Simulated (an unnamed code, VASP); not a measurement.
# Two plane-wave programs on ZnSe

```
CELL_PARAMETERS angstrom
0.00000 2.78366 2.78366
2.78366 0.00000 2.78366
2.78366 2.78366 0.00000
ATOMIC_POSITIONS crystal
Zn 0.00000 0.00000 0.00000
Se 0.25000 0.25000 0.25000
```

Alike in both runs: functional LDA; k mesh 8 × 8 × 8; occupations gaussian, width 0.02 eV; no spin polarisation.

The unnamed code relaxed the structure, and its values are those at the end. VASP's run is a single point on that final structure, the one shown.

|  | VASP | unnamed code |
| --- | --- | --- |
| version | VASP 6.6.1 | unnamed code |
| potentials or method | VASP PAW LDA potentials, release 64 (Zn, Se) | scalar-relativistic, plane waves, PAW |
| plane-wave cutoff (eV) | 500 | 420 |
| valence electrons in the cell | 18 | 28 |

```tsv
	VASP	unnamed code	unnamed code less VASP
gap on the k mesh at the Fermi level (eV)	1.29	1.25	-0.044
least direct gap on the mesh (eV)	1.29	1.25	-0.044
pressure (GPa)	0.4	0.0	-0.37
```

The unnamed code warns that its potentials were made for another functional, while VASP's fit it. LDA's correlation is that of Perdew and Zunger in VASP and of Perdew and Wang (1992) in the unnamed code. VASP's potentials hold 18 valence electrons a cell and the unnamed code's 28, so a difference there can come from the potentials and not from the codes.

Cost of the runs:

- unnamed code: 4.8 s of wall time on 2 threads of an AMD EPYC 7R13 (Zen 3), started by `dft run input.yaml --threads 2 --pin off --max-ram 22528MiB --backend cpu --events-out ev --progress --plain --runs-dir out`.

Each run was timed once on a shared host, so it is rough. The unnamed code's time covers its whole relaxation, of 5 steps. The unnamed code was a development build.
